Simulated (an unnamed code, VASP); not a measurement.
**One calculation of TiSi4Ir, two programs**

```xyz
6
Lattice="1.8556 1.0713 6.0583 -1.8556 1.0713 6.0583 0.0000 -2.1427 6.0583" Properties=species:S:1:pos:R:3 pbc="T T T"
Ti    0.0000    0.0000    0.0000
Si    0.0000    0.0000   11.2657
Si    0.0000    0.0000    2.3453
Si    0.0000    0.0000   15.8296
Si    0.0000    0.0000    6.9092
Ir    0.0000    0.0000    9.0875
```

Change from the starting cell: species swapped into the TaVH4 type (R-3m, No. 166).

Alike in both runs: task relaxation of cell and atoms; functional PBE; k mesh 6 × 6 × 6; occupations gaussian, width 0.1 eV; no spin polarisation.

|  | VASP | unnamed code |
| --- | --- | --- |
| version | VASP 6.6.1 | unnamed code |
| potentials or method | VASP PAW PBE potentials, release 64 (Ti_sv, Si, Ir), cutoff 500 eV | scalar-relativistic, plane waves, PAW |
| valence electrons in the cell | 37 | 45 |

The unnamed code gave:

| Item | Value |
| --- | --- |
| gap on the k mesh at the Fermi level, each at its own relaxed structure (eV) | none |
| relaxed volume (Å³/atom) | 15.93 |
| relaxed cell length with the largest relative difference (Å) | 8.191 |

Question: Estimate VASP's values.

Answer: gap on the k mesh at the Fermi level, each at its own relaxed structure (eV): none; relaxed volume (Å³/atom): 15.91; relaxed cell length with the largest relative difference (Å): 8.191.

A gap of «none» marks a metal or a gap that the smearing closes. VASP's potentials hold 37 valence electrons a cell and the unnamed code's 45, so a difference there can come from the potentials and not from the codes.

Neither program's run includes spin-orbit coupling. Noted on VASP's run: the volume moved by over 15 %.

How long it took:

|  | VASP | unnamed code |
| --- | --- | --- |
| wall time | not given | 35 s |
| run on | 1 core | 1 thread |
| processor | AMD EPYC 9R45 (Zen 5) | Intel Xeon 6975P-C (Granite Rapids) |
| launch command | `mpirun -np 1 vasp_std > vasp.out` | `dft run input.yaml --threads 1 --pin off --max-ram 2560MiB --backend cpu --events-out ev --progress --plain --runs-dir out` |

Each time is that of a single run on a shared host, so it is rough. The unnamed code's time covers its whole relaxation, of 14 steps. The unnamed code was a development build.
